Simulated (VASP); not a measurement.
Cr: relaxation of shape and atoms at fixed volume with r2SCAN

Cr:

```
CELL_PARAMETERS angstrom
2.38468 0.00000 0.00000
-1.19234 2.06519 0.00000
0.00000 0.00000 4.31714
ATOMIC_POSITIONS crystal
Cr 0.33333 0.66667 0.25000
Cr 0.66667 0.33333 0.75000
```

This isn't the form of Cr at room conditions, which is bcc.

```yaml
Program: VASP 6.6.1
Task: relaxation of shape and atoms at fixed volume
Functional: r2SCAN
Potentials_or_basis: VASP PAW PBE potentials, release 64 (Cr_pv)
Cutoff: 600 eV
k_mesh: 18 × 18 × 10
Occupations: gaussian, width 0.1 eV
Spin: no spin polarisation
Dipole_correction: no
Further_INCAR_settings: ALGO = Normal; EDIFF = 1e-06; IBRION = 2; EDIFFG = -0.01; NSW = 50; ISIF = 4
```

```yaml
Energy_gained_by_relaxing: 0.1 meV/atom
Ionic_steps: 3
Pressure_after_relaxing: 29.7 GPa
Band_gap_on_the_k_mesh: zero (bands 12 and 13 overlap by 1.68 eV)
```

Step by step:
```tsv
step	energy change (eV)	largest force (eV/Å)	pressure (GPa)	volume (Å³)
1	0.0000	0.0000	29.83	21.26
2	-0.0002	0.0000	29.67	21.26
3	-0.0002	0.0000	29.74	21.26
```

Final structure:
```xyz
2
Lattice="2.3873 0.0000 0.0000 -1.1937 2.0675 0.0000 0.0000 0.0000 4.3075" Properties=species:S:1:pos:R:3 pbc="T T T"
Cr    0.0000    1.3783    1.0769
Cr    1.1937    0.6892    3.2306
```

Levels at points of the mesh, in eV from the Fermi level:
```tsv
k point	band 10	band 11	band 12	band 13	band 14	band 15
(0.00, 0.00, 0.00)	-0.48	-0.48	-0.48	-0.09	-0.09	1.43
(0.50, 0.00, 0.00)	-1.16	-0.72	-0.48	-0.06	2.85	3.40
(0.00, 0.00, 0.50)	-2.15	-0.44	-0.44	-0.44	-0.44	2.26
(0.50, 0.00, 0.50)	-3.10	1.23	1.23	1.44	1.44	3.47
```

Wall time 11 min on 1 thread of Intel(R) Xeon(R) Platinum 8488C (Sapphire Rapids) (shared host), peak memory 0.2 GiB.

Caveat: the PAW data sets were made with another functional, which shifts forces and pressure a little; the run has no spin polarisation. Spin polarisation is off, so any magnetic state and its effect on volume and gap are missing.
